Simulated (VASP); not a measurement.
A run of VASP 6.6.1 is set up as follows.

INCAR

```
SYSTEM = Mo3F
ALGO = Fast ; DIPOL = 0.5 0.5 0.336
EDIFF = 1E-6 ; ENCUT = 520
GGA = PE ; IDIPOL = 3
ISIF = 2 ; ISMEAR = 0
ISPIN = 2 ; LASPH = .True.
LCHARG = .False. ; LDIPOL = .True.
LMAXMIX = 4 ; LORBIT = 11
LREAL = .False. ; LWAVE = .False.
MAGMOM = 0 0 0 1 ; NBANDS = 36
NELM = 150 ; PREC = Accurate
SIGMA = 0.1
```

KPOINTS

```
k-points
0
Gamma
  10 10 1
  0 0 0
```

File POSCAR:

```
Mo3F
1.0
    2.7370203482      0.0000000000      0.0000000000
   -0.9123401161      2.5804875313      0.0000000000
    0.0000000000      0.0000000000     21.3082144315
Mo F
3 1
Direct
    0.5000000000      0.5000000000      0.1877210319
    0.0000000000      0.0000000000      0.2888163121
    0.5000000000      0.5000000000      0.3899066465
    1.1666666667      0.5000000000      0.4790741366
```

Potentials or basis: VASP PAW PBE potentials, release 64 (Mo_sv, F).

Command:

```console
$ cat potpaw_PBE.64/Mo_sv/POTCAR potpaw_PBE.64/F/POTCAR > POTCAR
$ mpirun -np 1 vasp_std > vasp.out
```

Question: Estimate the net moment.

Answer: 0.00 μB per cell.

Question: What does it give for the largest force?

Answer: 3.049 eV/Å.

Forces on the atoms (eV/Å):
```
Mo  -0.037 -0.019  0.015
Mo   0.212  0.053 -0.393
Mo  -0.248 -0.070  3.038
F    0.073  0.035 -2.659
```

Time and hardware: the PBE single point behind this (4 atoms in its input) took 18 min of wall time on one MPI rank of AMD EPYC 9755. The host was shared, so the time is rough.
